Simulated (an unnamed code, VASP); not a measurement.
Two plane-wave programs on Ta2N

```
Ta N
1.0
     5.29092    0.00000    0.00000
    -2.64546    4.58207    0.00000
     0.00000    0.00000    4.93033
Ta N
6 3
Direct
  0.66675 0.66675 0.75334
  0.00000 0.33325 0.75334
  0.33325 0.00000 0.75334
  0.33325 0.33325 0.24666
  0.00000 0.66675 0.24666
  0.66675 0.00000 0.24666
  0.66667 0.33333 0.50000
  0.33333 0.66667 0.50000
  0.00000 0.00000 0.00000
```

Alike in both runs: functional r2SCAN; k mesh 12 × 12 × 8; occupations gaussian, width 0.1 eV; no spin polarisation.

The unnamed code relaxed the structure, and its values are those at the end. VASP's run is a single point on that final structure, the one shown.

```csv
,VASP,unnamed code
version,VASP 6.6.1,unnamed code
potentials or method,"VASP PAW PBE potentials, release 64 (Ta_pv, N)","scalar-relativistic, plane waves, PAW"
plane-wave cutoff (eV),520,500
valence electrons in the cell,81,93
```

```tsv
	VASP	unnamed code	unnamed code less VASP
gap on the k mesh at the Fermi level (eV)	none	none	-
pressure (GPa)	1.2	0.0	-1.18
rms of the force components (eV/Å)	0.011	0.001	-0.0103
```

VASP's potentials were made for PBE, not for r2SCAN. A gap of «none» marks a metal or a gap that the smearing closes. VASP's potentials hold 81 valence electrons a cell and the unnamed code's 93, so a difference there can come from the potentials and not from the codes.

Spin-orbit coupling is off throughout.

Cost of the runs:

- unnamed code: 299 s of wall time on 1 thread of an Intel Xeon 6975P-C (Granite Rapids), started by `dft run input.yaml --threads 1 --pin off --max-ram 2560MiB --backend cpu --events-out ev --progress --plain --runs-dir out`.

Each run was timed once on a shared host, so it is rough. The unnamed code's time covers its whole relaxation, of 6 steps. The unnamed code was a development build.
